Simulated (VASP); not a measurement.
Here is a VASP 6.6.1 calculation.

INCAR

```
ALGO = Normal ; EDIFF = 1E-6
ENCUT = 520 ; GGA = PE
ISIF = 2 ; ISMEAR = 0
LASPH = True ; LCHARG = True
LELF = True ; LREAL = False
LVHAR = True ; LWAVE = False
NBANDS = 44 ; NELM = 60
PREC = Accurate ; SIGMA = 0.2
```

The input KPOINTS:

```
k-points
0
Gamma
  6 6 6
```

Contents of POSCAR:

```
Zr5N2
1.0
    1.6328837261      0.9427458588     13.2254998804
   -1.6328837261      0.9427458588     13.2254998804
    0.0000000000     -1.8854917176     13.2254998804
Zr N
5 2
Direct
    0.5984770944      0.5984770944      0.5984770944
    0.2019333110      0.2019333110      0.2019333110
    0.4015229056      0.4015229056      0.4015229056
    0.7980666890      0.7980666890      0.7980666890
    0.0000000000      0.0000000000      0.0000000000
    0.8997275206      0.8997275206      0.8997275206
    0.1002724794      0.1002724794      0.1002724794
```

Potentials or basis: VASP PAW PBE potentials, release 64 (Zr_sv, N).

The run is started by

```console
$ cat potpaw_PBE.64/Zr_sv/POTCAR potpaw_PBE.64/N/POTCAR > POTCAR
$ mpirun -np 1 vasp_std > vasp.out
```

(1) Estimate the band gap on the k mesh.

(2) Predict the pressure.

(3) Estimate the largest force.

Answers

(1) zero (bands 35 and 36 overlap by 0.76 eV).

(2) 0.3 GPa.

(3) 0.015 eV/Å.

Caveat: the k points lie up to 0.37 Å⁻¹ apart, too coarse for converged energies and pressures of a metal; the cell differs from its parent crystal (atoms taken out).

Timing: the PBE single point behind this (7 atoms in its input) took 44 min of wall time on one MPI rank of Intel Xeon 6975P-C (Granite Rapids). The host was shared, so the time is rough.
